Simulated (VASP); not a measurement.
# GaP in VASP: single point with r2SCAN

Aim: the single point of GaP with r2SCAN.

Program: VASP 6.6.1. These are calculated values, not measurements. Logs are shortened: lines on timing, memory, paths and dates and some standing lists are left out, and cuts for length are marked.

**1. The cell of the first run**

The typed cell holds 4 atoms: a = 3.856 Å, b = 3.856 Å, c = 6.673 Å, α = 73.21°, β = 73.21°, γ = 60.00°.

**2. Single point, r2SCAN**

POSCAR

```
GaP
1.0
   -0.0000073255     -2.7263609808     -2.7262290809
   -2.7263204405     -0.0000286375     -2.7262077689
    2.7231990777      2.7231756819     -5.4492655374
Ga P
2 2
Direct
    0.4997926240      0.5002271382      0.4999383796
    0.0002444539     -0.0001823902     -0.0000529790
    0.3751905352      0.3747926326      0.8750477657
    0.8747723870      0.8751626194      0.3750668337
```

INCAR.step1

```
PREC = Accurate ; ENCUT = 550
ISMEAR = 0 ; SIGMA = 0.05
LREAL = False ; LASPH = True
NELM = 120 ; NBANDS = 26
GGA = PE ; ALGO = Normal
EDIFF = 1E-5 ; LWAVE = True
LCHARG = False ; GGA_COMPAT = False
```

INCAR.step2

```
PREC = Accurate ; ENCUT = 550
EDIFF = 1E-6 ; ISMEAR = 0
SIGMA = 0.05 ; LREAL = False
LASPH = True ; NELM = 120
ALGO = Normal ; ISIF = 2
LWAVE = False ; LCHARG = False
METAGGA = R2SCAN ; LMIXTAU = True
NBANDS = 26 ; ISTART = 1
GGA_COMPAT = False
```

KPOINTS

```
Automatic mesh
0
Gamma
  6 6 6
```

Potentials or basis: VASP PAW PBE potentials, release 64 (Ga_d, P).

Run with:

```sh
$ cat potpaw_PBE.64/Ga_d/POTCAR potpaw_PBE.64/P/POTCAR > POTCAR
$ cp INCAR.step1 INCAR
$ mpirun -np 1 vasp_std > vasp.out
$ cp INCAR.step2 INCAR
$ mpirun -np 1 vasp_std > vasp.out
```

OUTCAR:

```text
PREC = Accurate
   ENCUT = 550
   EDIFF = 1E-6
   ISMEAR = 0
   LREAL = False
   LASPH = True
   NELM = 120
   ISIF = 2
   METAGGA = R2SCAN
   ISTART = 1

 ion  position               nearest neighbor table
   1  0.500  0.500  0.500-   3 2.36   4 2.36   4 2.36   4 2.36
   2  0.000  1.000  1.000-   4 2.36   3 2.36   3 2.36   3 2.36
   3  0.375  0.375  0.875-   1 2.36   2 2.36   2 2.36   2 2.36
   4  0.875  0.875  0.375-   2 2.36   1 2.36   1 2.36   1 2.36

  LATTYP: Found a base centered monoclinic cell.
 ALAT       =    12.7768183228
 B/A-ratio  =     0.3017654694
 C/A-ratio  =     0.5222567861
 COS(beta)  =    -0.8701815793

  Lattice vectors:

 A1 = (  -2.7232064032,  -5.4495366627,   2.7230364565)
 A2 = (  -5.4495195182,  -2.7232043194,   2.7230577685)
 A3 = (   2.7231990777,   2.7231756819,  -5.4492655374)

Analysis of symmetry for initial positions (statically):
=====================================================================
 Subroutine PRICEL returns:
 Original cell was already a primitive cell.

 Routine SETGRP: Setting up the symmetry group for a
 base centered monoclinic supercell.

 Subroutine GETGRP returns: Found  1 space group operations
 (whereof  1 operations were pure point group operations)
 out of a pool of  4 trial point group operations.

The static configuration has the point symmetry C_1 .

Analysis of symmetry for dynamics (positions and initial velocities):
=====================================================================
 Subroutine PRICEL returns:
 Original cell was already a primitive cell.

 Routine SETGRP: Setting up the symmetry group for a
 base centered monoclinic supercell.

 Subroutine GETGRP returns: Found  1 space group operations
 (whereof  1 operations were pure point group operations)
 out of a pool of  4 trial point group operations.

The dynamic configuration has the point symmetry C_1 .

 Subroutine INISYM returns: Found  1 space group operations
 (whereof  1 operations are pure point group operations),
 and found     1 'primitive' translations

----------------------------------------------------------------------------------------

                                     Primitive cell

  volume of cell :      80.9845

  direct lattice vectors                    reciprocal lattice vectors
[... 88 lines left out ...]
   LASPH  =      T    aspherical Exc in radial PAW
   ENCUT  =  550.0 eV  40.42 Ry    6.36 a.u.   7.37  7.37 12.76*2*pi/ulx,y,z
   NELM   =    120;   NELMIN=  2; NELMDL=  0     # of ELM steps
   EDIFF  = 0.1E-05   stopping-criterion for ELM
   LREAL  =      F    real-space projection
   EDIFFG = 0.1E-04   stopping-criterion for IOM
   NSW    =      0    number of steps for IOM
   IBRION =     -1    ionic relax: 0-MD 1-quasi-New 2-CG
   NFREE  =      0    steps in history (QN), initial steepest desc. (CG)
   ISIF   =      2    stress and relaxation
   ISYM   =      2    0-nonsym 1-usesym 2-fastsym
   POTIM  = 0.5000    time-step for ionic-motion
   TEBEG  =    0.0;   TEEND  =   0.0 temperature during run
   PSTRESS=    0.0 pullay stress
   NELECT =      36.0000    total number of electrons
   NUPDOWN=      -1.0000    fix difference up-down
   EMIN   =  10.00;   EMAX   =-10.00  energy-range for DOS
   EFERMI =   0.00;   METHOD = LEGACY
   ISMEAR =     0;   SIGMA  =   0.05  broadening in eV -4-tet -1-fermi 0-gaus
   EFERMI_NEDOS =   21; number of points for ismear=-14 and -15
   IALGO  =     38    algorithm
   IMIX   =      4    mixing-type and parameters
     AMIX     =   0.40;   BMIX     =  1.00
     AMIX_MAG =   1.60;   BMIX_MAG =  1.00
  volume/ion in A,a.u.               =      20.25       136.63
  Fermi-wavevector in a.u.,A,eV,Ry     =   1.249420  2.361061 21.239372  1.561050
  Thomas-Fermi vector in A             =   2.383461
   LORBIT       =      0    0 simple, 1 ext, 2 COOP (PROOUT), +10 PAW based schemes
   METAGGA = R2SCAN    functional components
   LHFCALC =     F    Hartree Fock is set to
   AEXX    =    0.0000 exact exchange contribution
   IVDW    =     0    specifies the selected vdW correction
   LEPSILON=     F    determine dielectric tensor
   LRPA    =     F    only Hartree local field effects (RPA)
 non-spin polarized calculation
 Gauss-broadening in eV      SIGMA  =   0.05
  energy-cutoff  :      550.00
  volume of cell :       80.98
 maximum number of plane-waves:      2413
 NGX is ok and might be reduce to    30
   NGX = 15   NGY = 15   NGZ = 25

 number of electron      35.9999978 magnetization

 Free energy of the ion-electron system (eV)
  ---------------------------------------------------
  ext. energy  EPLUGINS =         0.00000000
  ---------------------------------------------------
  free energy    TOTEN  =       -42.91604631 eV

  energy without entropy =      -42.91604631  energy(sigma->0) =      -42.91604631

 E-fermi :   4.7177     XC(G=0): -10.5467

 val. band max:        4.4657741858   @ k =   0.0000   0.0000   0.0000
 cond. band min:       6.3726868757   @ k =   0.5000   0.5000   0.0000
 fundamental gap:      1.9069126899
 Fermi energy:         4.7176901159

 k-point     1 :       0.0000    0.0000    0.0000
  band No.  band energies     occupation
      1     -10.6231      2.00000
      2     -10.5303      2.00000
      3     -10.5298      2.00000
      4     -10.5296      2.00000
      5     -10.5023      2.00000
      6     -10.5021      2.00000
[... 685 lines left out ...]
     25      12.8624      0.00000
     26      13.0226      0.00000

 [... further k-points ...]

------------------------ aborting loop because EDIFF is reached ----------------------------------------

  FORCE on cell =-STRESS in cart. coord.  units (eV):
  Direction    XX          YY          ZZ          XY          YZ          ZX
  --------------------------------------------------------------------------------------
  -------------------------------------------------------------------------------------
  Total       -0.0126735     -0.0129861     -0.0037196      0.0003875     -0.0074500     -0.0070011
  in kB       -0.2507293     -0.2569141     -0.0735872      0.0076668     -0.1473891     -0.1385085
  external PRESSURE =      -0.1937435 kB  Pullay stress =       0.0000000 kB

 VOLUME and BASIS-vectors are now :
 -----------------------------------------------------------------------------
  energy-cutoff  :      550.00
  volume of cell :       80.98
      direct lattice vectors                 reciprocal lattice vectors
    -0.000007326 -2.726360981 -2.726229081     0.091673095 -0.275119974 -0.091673994
    -2.726320440 -0.000028638 -2.726207769    -0.275122631  0.091673165 -0.091676861
     2.723199078  2.723175682 -5.449265537     0.091777432  0.091777502 -0.091782189

 POSITION                                       TOTAL-FORCE (eV/Angst)
 -----------------------------------------------------------------------------------
     -0.00235     -0.00121     -5.45057         0.000991     -0.000746      0.000115
     -0.00277      2.72234     -8.17535        -0.000780      0.000749      0.000820
      1.36112      1.35999     -6.81299        -0.000215      0.001095     -0.001049
     -1.36460     -1.36360     -6.81454         0.000004     -0.001097      0.000114
 -----------------------------------------------------------------------------------
    total drift:                               -0.002393     -0.002412      0.000715

  FREE ENERGIE OF THE ION-ELECTRON SYSTEM (eV)
  ---------------------------------------------------
  free  energy   TOTEN  =       -42.9160463114 eV

  energy  without entropy=      -42.9160463114  energy(sigma->0) =      -42.91604631
```

OUTCAR.step1:

```text
PREC = Accurate
   ENCUT = 550
   ISMEAR = 0
   LREAL = False
   LASPH = True
[... 927 lines left out ...]
     -0.00235     -0.00121     -5.45057         0.000529     -0.001058      0.000119
     -0.00277      2.72234     -8.17535        -0.001102      0.000313      0.000824
      1.36112      1.35999     -6.81299         0.000268      0.001321     -0.001047
     -1.36460     -1.36360     -6.81454         0.000305     -0.000576      0.000104
 -----------------------------------------------------------------------------------
    total drift:                                0.000090      0.000114      0.000016

  FREE ENERGIE OF THE ION-ELECTRON SYSTEM (eV)
  ---------------------------------------------------
  free  energy   TOTEN  =       -18.2212063958 eV

  energy  without entropy=      -18.2212063958  energy(sigma->0) =      -18.22120640
```

OSZICAR.step1:

```text
N       E                     dE             d eps       ncg     rms          rms(c)
DAV:   1     0.244724812807E+03    0.24472E+03   -0.17924E+04  6052   0.210E+03
DAV:   2     0.107638430370E+02   -0.23396E+03   -0.22457E+03  6272   0.447E+02
DAV:   3    -0.177672465738E+02   -0.28531E+02   -0.28106E+02  7192   0.125E+02
DAV:   4    -0.187342818624E+02   -0.96704E+00   -0.96375E+00  6894   0.231E+01
DAV:   5    -0.187616066192E+02   -0.27325E-01   -0.27298E-01  7770   0.360E+00    0.604E+00
DAV:   6    -0.182679904982E+02    0.49362E+00   -0.84745E-01  8416   0.129E+01    0.368E+00
DAV:   7    -0.182201290881E+02    0.47861E-01   -0.39464E-01  6882   0.319E+00    0.155E+00
DAV:   8    -0.182218510204E+02   -0.17219E-02   -0.70800E-02  7136   0.341E+00    0.177E-01
DAV:   9    -0.182208488546E+02    0.10022E-02   -0.11015E-02  7400   0.188E+00    0.631E-02
DAV:  10    -0.182210729025E+02   -0.22405E-03   -0.13159E-03  7256   0.300E-01    0.378E-02
DAV:  11    -0.182212050743E+02   -0.13217E-03   -0.24207E-04  6972   0.910E-02    0.308E-02
DAV:  12    -0.182212063958E+02   -0.13216E-05   -0.10209E-05  5440   0.501E-02
   1 F= -.18221206E+02 E0= -.18221206E+02  d E =-.137189E-10
```

Run time: 26 min. Hardware: 1 thread of Intel Xeon 8259CL, shared host; peak memory 0.37 GiB.

Results:

```
Free energy            : -42.9160 eV
Pressure               : 0.0 GPa
Band gap on the k mesh : 1.91 eV
```

Caveat: the PAW data sets were made with another functional, which shifts forces and pressure a little. A k mesh can miss the band edges.
